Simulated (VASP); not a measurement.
Wanted: the native input for a VASP 6.6.1 run.

```yaml
Task: relaxation of shape and atoms at fixed volume
Functional: PBEsol
Potentials_or_basis: VASP PAW PBE potentials, release 64 (Si, Ni)
Cutoff: 600 eV
k_mesh: 12 × 12 × 8
Occupations: gaussian, width 0.1 eV
Spin: no spin polarisation
Dipole_correction: no
Further_INCAR_settings: ALGO = Fast; EDIFF = 1e-06; IBRION = 2; EDIFFG = -0.01; NSW = 50; ISIF = 4
```

The structure of SiNi2 lies in POSCAR:

```
SiNi2
1.0
    3.7941412902      0.0000000000      0.0000000000
   -1.8970706451      3.2858227428      0.0000000000
    0.0000000000      0.0000000000      4.8048163507
Si Ni
2 4
Direct
    0.3333333333      0.6666666667      0.7500000000
    0.6666666667      0.3333333333      0.2500000000
    0.0000000000      0.0000000000      0.0000000000
    0.0000000000      0.0000000000      0.5000000000
    0.3333333333      0.6666666667      0.2500000000
    0.6666666667      0.3333333333      0.7500000000
```

These files were run (other wordings do the same):

INCAR

```
SYSTEM = SiNi2
PREC = Accurate
ENCUT = 600
EDIFF = 1E-6
ISMEAR = 0
SIGMA = 0.1
LREAL = .False.
LASPH = .True.
NELM = 80
ALGO = Fast
ISIF = 4
LWAVE = .False.
LCHARG = .False.
GGA = PS
IBRION = 2
NSW = 50
EDIFFG = -0.01
```

KPOINTS

```
regular mesh
0
Gamma
  12 12 8
  0 0 0
```

Potentials or basis: VASP PAW PBE potentials, release 64 (Si, Ni).

Command:

```sh
$ cat potpaw_PBE.64/Si/POTCAR potpaw_PBE.64/Ni/POTCAR > POTCAR
$ mpirun -np 1 vasp_std > vasp.out
```

It gave:

```yaml
Energy_gained_by_relaxing: 0.1 meV/atom
Ionic_steps: 2
Pressure_after_relaxing: 16.2 GPa
Band_gap_on_the_k_mesh: zero (bands 24 and 25 overlap by 3.64 eV)
```

Caveat: the PAW data sets were made with another functional, which shifts forces and pressure a little.

It took 3.4 min on 1 thread of Intel(R) Xeon(R) Platinum 8559C (Emerald Rapids), on a shared host, peak memory 0.3 GiB.
